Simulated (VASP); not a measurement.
# Mg5Se2 (R-3m) in VASP: single point with PBE

Aim: the single point of Mg5Se2 with PBE.

Program: VASP 6.6.1. These are calculated values, not measurements. Logs are shortened: lines on timing, memory, paths and dates and some standing lists are left out, and cuts for length are marked.

### Step 1. The cell of the first run

It takes space group R-3m (No. 166, trigonal). Conventional cell: a = 4.976 Å, b = 4.976 Å, c = 22.815 Å, α = 90.00°, β = 90.00°, γ = 120.00°. Mg (site symmetry -3m) has 8 Mg at 3.06 to 3.21 Å and 6 Se at 3.19 Å within 4.0 Å. Within 4.0 Å of Mg (site symmetry 3m) lie 8 Mg at 3.06 to 3.30 Å and 3 Se at 3.32 Å. Within 3.7 Å of Mg (site symmetry 3m) lie 4 Se at 2.82 to 2.87 Å and 7 Mg at 3.11 to 3.30 Å. Within 3.7 Å of Se (site symmetry 3m) lie 10 Mg at 2.82 to 3.32 Å.

The cell was generated, and may not be a known phase.

### Step 2. Single point, PBE

Input file INCAR:

```
SYSTEM = Mg5Se2
PREC = Accurate ; ENCUT = 600
EDIFF = 1E-6 ; ISMEAR = 0
SIGMA = 0.2 ; LREAL = .FALSE.
LASPH = .TRUE. ; NELM = 120
ALGO = Normal ; ISIF = 2
LWAVE = .FALSE. ; LCHARG = .FALSE.
GGA = PE ; NBANDS = 20
GGA_COMPAT = .FALSE.
```

Input file KPOINTS:

```
regular mesh
0
G
  4 4 4
  0 0 0
```

Input file POSCAR:

```
Mg5Se2
1.0
    2.4877956558      1.4363294916      7.6050888189
   -2.4877956558      1.4363294916      7.6050888189
    0.0000000000     -2.8726589831      7.6050888189
Mg Se
5 2
Direct
    0.5000000000      0.5000000000      0.5000000000
    0.6341893099      0.6341893099      0.6341893099
    0.2295234964      0.2295234964      0.2295234964
    0.7704765036      0.7704765036      0.7704765036
    0.3658106901      0.3658106901      0.3658106901
    0.8941593895      0.8941593895      0.8941593895
    0.1058406105      0.1058406105      0.1058406105
```

Potentials or basis: VASP PAW PBE potentials, release 64 (Mg, Se).

Started as:

```bash
$ cat potpaw_PBE.64/Mg/POTCAR potpaw_PBE.64/Se/POTCAR > POTCAR
$ mpirun -np 1 vasp_std > vasp.out
```

OUTCAR:

```text
SYSTEM = Mg5Se2
   PREC = Accurate
   ENCUT = 600
   EDIFF = 1E-6
   ISMEAR = 0
   LREAL = .FALSE.
   LASPH = .TRUE.
   NELM = 120
   ISIF = 2
   GGA = PE

 ion  position               nearest neighbor table
   1  0.500  0.500  0.500-   2 3.06   5 3.06   7 3.19   7 3.19   6 3.19   6 3.19   7 3.19   6 3.19
                             4 3.21   3 3.21   4 3.21   3 3.21   4 3.21   3 3.21
   2  0.634  0.634  0.634-   1 3.06   4 3.11   5 3.23   5 3.23   5 3.23   3 3.30   3 3.30   3 3.30

   3  0.230  0.230  0.230-   7 2.82   6 2.87   6 2.87   6 2.87   5 3.11   1 3.21   1 3.21   1 3.21
                             2 3.30   2 3.30   2 3.30
   4  0.770  0.770  0.770-   6 2.82   7 2.87   7 2.87   7 2.87   2 3.11   1 3.21   1 3.21   1 3.21
                             5 3.30   5 3.30   5 3.30
   5  0.366  0.366  0.366-   1 3.06   3 3.11   2 3.23   2 3.23   2 3.23   4 3.30   4 3.30   4 3.30

   6  0.894  0.894  0.894-   4 2.82   3 2.87   3 2.87   3 2.87   1 3.19   1 3.19   1 3.19
   7  0.106  0.106  0.106-   3 2.82   4 2.87   4 2.87   4 2.87   1 3.19   1 3.19   1 3.19

  LATTYP: Found a trigonal (rhomboedric) cell.
 ALAT       =     8.1295476859
 COS(alpha) =     0.8127048031

  Lattice vectors:

 A1 = (   2.4877956558,   1.4363294916,   7.6050888189)
 A2 = (  -2.4877956558,   1.4363294916,   7.6050888189)
 A3 = (   0.0000000000,  -2.8726589831,   7.6050888189)

Analysis of symmetry for initial positions (statically):
=====================================================================
 Subroutine PRICEL returns:
 Original cell was already a primitive cell.

 Routine SETGRP: Setting up the symmetry group for a
 trigonal (rhombohedral) supercell.

 Subroutine GETGRP returns: Found 12 space group operations
 (whereof 12 operations were pure point group operations)
 out of a pool of 12 trial point group operations.

The static configuration has the point symmetry D_3d.

Analysis of symmetry for dynamics (positions and initial velocities):
=====================================================================
 Subroutine PRICEL returns:
 Original cell was already a primitive cell.

 Routine SETGRP: Setting up the symmetry group for a
 trigonal (rhombohedral) supercell.

 Subroutine GETGRP returns: Found 12 space group operations
 (whereof 12 operations were pure point group operations)
 out of a pool of 12 trial point group operations.

The dynamic configuration has the point symmetry D_3d.

 Subroutine INISYM returns: Found 12 space group operations
[... 99 lines left out ...]
   IBRION =     -1    ionic relax: 0-MD 1-quasi-New 2-CG
   NFREE  =      0    steps in history (QN), initial steepest desc. (CG)
   ISIF   =      2    stress and relaxation
   ISYM   =      2    0-nonsym 1-usesym 2-fastsym
   POTIM  = 0.5000    time-step for ionic-motion
   TEBEG  =    0.0;   TEEND  =   0.0 temperature during run
   PSTRESS=    0.0 pullay stress
   NELECT =      22.0000    total number of electrons
   NUPDOWN=      -1.0000    fix difference up-down
   EMIN   =  10.00;   EMAX   =-10.00  energy-range for DOS
   EFERMI =   0.00;   METHOD = LEGACY
   ISMEAR =     0;   SIGMA  =   0.20  broadening in eV -4-tet -1-fermi 0-gaus
   EFERMI_NEDOS =   21; number of points for ismear=-14 and -15
   IALGO  =     38    algorithm
   IMIX   =      4    mixing-type and parameters
     AMIX     =   0.40;   BMIX     =  1.00
     AMIX_MAG =   1.60;   BMIX_MAG =  1.00
  volume/ion in A,a.u.               =      23.29       157.19
  Fermi-wavevector in a.u.,A,eV,Ry     =   0.839668  1.586742  9.592684  0.705042
  Thomas-Fermi vector in A             =   1.953924
   LORBIT       =      0    0 simple, 1 ext, 2 COOP (PROOUT), +10 PAW based schemes
   GGA     = PE    functional components
   LHFCALC =     F    Hartree Fock is set to
   AEXX    =    0.0000 exact exchange contribution
   IVDW    =     0    specifies the selected vdW correction
   LEPSILON=     F    determine dielectric tensor
   LRPA    =     F    only Hartree local field effects (RPA)
 non-spin polarized calculation
 Gauss-broadening in eV      SIGMA  =   0.20
  energy-cutoff  :      600.00
  volume of cell :      163.05
 maximum number of plane-waves:      5470
 NGX is ok and might be reduce to    70
   NGX = 33   NGY = 33   NGZ = 33

 number of electron      22.0000000 magnetization

 Free energy of the ion-electron system (eV)
  ---------------------------------------------------
  ext. energy  EPLUGINS =         0.00000000
  ---------------------------------------------------
  free energy    TOTEN  =       -16.76107384 eV

  energy without entropy =      -16.72436927  energy(sigma->0) =      -16.74272155

 E-fermi :   3.5322     XC(G=0):  -8.7424

 val. band max:        3.3064414572   @ k =   0.5000   0.2500  -0.0000
 cond. band min:       3.5426405499   @ k =   0.2500   0.0000  -0.0000
 fundamental gap:      0.2361990927
 Fermi energy:         3.5322264029

 k-point     1 :       0.0000    0.0000    0.0000
  band No.  band energies     occupation
      1     -10.3969      2.00000
      2      -9.8057      2.00000
      3      -1.9540      2.00000
      4      -0.6243      2.00000
      5      -0.3556      2.00000
      6      -0.3556      2.00000
[... 288 lines left out ...]
     19       6.9120      0.00000
     20       7.4298      0.00000

------------------------ aborting loop because EDIFF is reached ----------------------------------------

  FORCE on cell =-STRESS in cart. coord.  units (eV):
  Direction    XX          YY          ZZ          XY          YZ          ZX
  --------------------------------------------------------------------------------------
  -------------------------------------------------------------------------------------
  Total       -0.2131261     -0.2131261      0.3607777      0.0000000      0.0000000      0.0000000
  in kB       -2.0942228     -2.0942228      3.5450792      0.0000000      0.0000000      0.0000000
  external PRESSURE =      -0.2144555 kB  Pullay stress =       0.0000000 kB

 VOLUME and BASIS-vectors are now :
 -----------------------------------------------------------------------------
  energy-cutoff  :      600.00
  volume of cell :      163.05
      direct lattice vectors                 reciprocal lattice vectors
     2.487795656  1.436329492  7.605088819     0.200981137  0.116036514  0.043830301
    -2.487795656  1.436329492  7.605088819    -0.200981137  0.116036514  0.043830301
     0.000000000 -2.872658983  7.605088819     0.000000000 -0.232073027  0.043830301

 POSITION                                       TOTAL-FORCE (eV/Angst)
 -----------------------------------------------------------------------------------
      0.00000      0.00000     11.40763         0.000000     -0.000000      0.000000
      0.00000      0.00000     14.46920        -0.000000      0.000000      0.034795
      0.00000      0.00000      5.23664        -0.000000      0.000000      0.059872
      0.00000      0.00000     17.57863        -0.000000     -0.000000     -0.059872
      0.00000      0.00000      8.34607        -0.000000     -0.000000     -0.034795
      0.00000      0.00000     20.40048        -0.000000      0.000000      0.020506
      0.00000      0.00000      2.41478        -0.000000     -0.000000     -0.020506
 -----------------------------------------------------------------------------------
    total drift:                                0.000000     -0.000000      0.000000

  FREE ENERGIE OF THE ION-ELECTRON SYSTEM (eV)
  ---------------------------------------------------
  free  energy   TOTEN  =       -16.7610738377 eV

  energy  without entropy=      -16.7243692693  energy(sigma->0) =      -16.74272155
```

stdout:

```text
POSCAR found type information on POSCAR MgSe
 POSCAR found :  2 types and       7 ions
 scaLAPACK will be used
 LDA part: xc-table for (Slater+PW92), standard interpolation
 POSCAR, INCAR and KPOINTS ok, starting setup
 FFT: planning ... GRIDC
 FFT: planning ... GRID_SOFT
 FFT: planning ... GRID
 WAVECAR not read
 entering main loop
```

Wall time 2.2 min (1 thread of Intel Xeon 8481C, shared host); peak memory 0.66 GiB.

What came out:

- Free energy: -16.7611 eV
- Pressure: 0.0 GPa
- Largest force: 0.060 eV/Å
- Band gap on the k mesh: zero (bands 11 and 12 overlap by 0.01 eV)

Forces on the atoms (eV/Å):
```
Mg   0.000  0.000  0.000
Mg   0.000  0.000  0.035
Mg   0.000  0.000  0.060
Mg   0.000  0.000 -0.060
Mg   0.000  0.000 -0.035
Se   0.000  0.000  0.021
Se   0.000  0.000 -0.021
```

Levels at points of the mesh, in eV from the Fermi level:
```
           k point  band 8  band 9  band 10  band 11  band 12  band 13  band 14  band 15
(0.00, 0.00, 0.00)   -3.40   -3.40    -0.88    -0.24     0.79     0.79     0.89     0.89
(0.50, 0.00, 0.00)   -3.40   -2.51    -2.26    -0.69     1.23     1.61     2.40     2.55
(0.50, 0.50, 0.00)   -3.45   -1.76    -1.46    -0.83     0.10     1.19     1.28     2.28
(0.50, 0.50, 0.50)   -3.33   -2.80    -1.45    -0.61     0.37     0.37     1.37     1.74
```

Caveat: the k points lie up to 0.37 Å⁻¹ apart; semilocal functionals underestimate gaps, and a narrow one can read as zero.

The gap in the log of VASP goes by the Fermi energy; the results here count the filled bands.